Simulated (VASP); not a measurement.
# MgO: single point with PBE

Crystal: MgO.

```
CELL_PARAMETERS angstrom
0.00000 2.11323 2.11323
2.11323 0.00000 2.11323
2.11323 2.11323 0.00000
ATOMIC_POSITIONS crystal
Mg 0.00000 0.00000 0.00000
O 0.50000 0.50000 0.50000
```

```
Program                : VASP 6.6.1
Task                   : single point
Functional             : PBE
Potentials or basis    : VASP PAW PBE potentials, release 64 (Mg_sv, O)
Cutoff                 : 840 eV
k mesh                 : 10 × 10 × 10
Occupations            : gaussian, width 0.01 eV
Spin                   : no spin polarisation
Dipole correction      : no
Further INCAR settings : ALGO = Normal; EDIFF = 1e-06; NBANDS = 15
```

The pressure is 3.1 GPa and the band gap on the k mesh is 4.64 eV.

Levels at points of the mesh, in eV from the valence-band top:
| k point | band 5 | band 6 | band 7 | band 8 | band 9 | band 10 | band 11 | band 12 |
| --- | --- | --- | --- | --- | --- | --- | --- | --- |
| (0.00, 0.00, 0.00) | -17.20 | 0.00 | 0.00 | 0.00 | 4.64 | 15.75 | 15.75 | 15.75 |
| (0.50, 0.00, 0.00) | -15.91 | -4.56 | -0.64 | -0.64 | 7.84 | 12.50 | 16.23 | 16.23 |
| (0.50, 0.50, 0.00) | -15.70 | -4.01 | -1.33 | -1.33 | 9.11 | 9.89 | 12.99 | 18.84 |

It took 23 s on 1 thread of Intel(R) Xeon(R) Platinum 8375C CPU @ 2.90GHz (Ice Lake), on a shared host, peak memory 0.16 GiB.

Caveat: the cell stands under pressure.
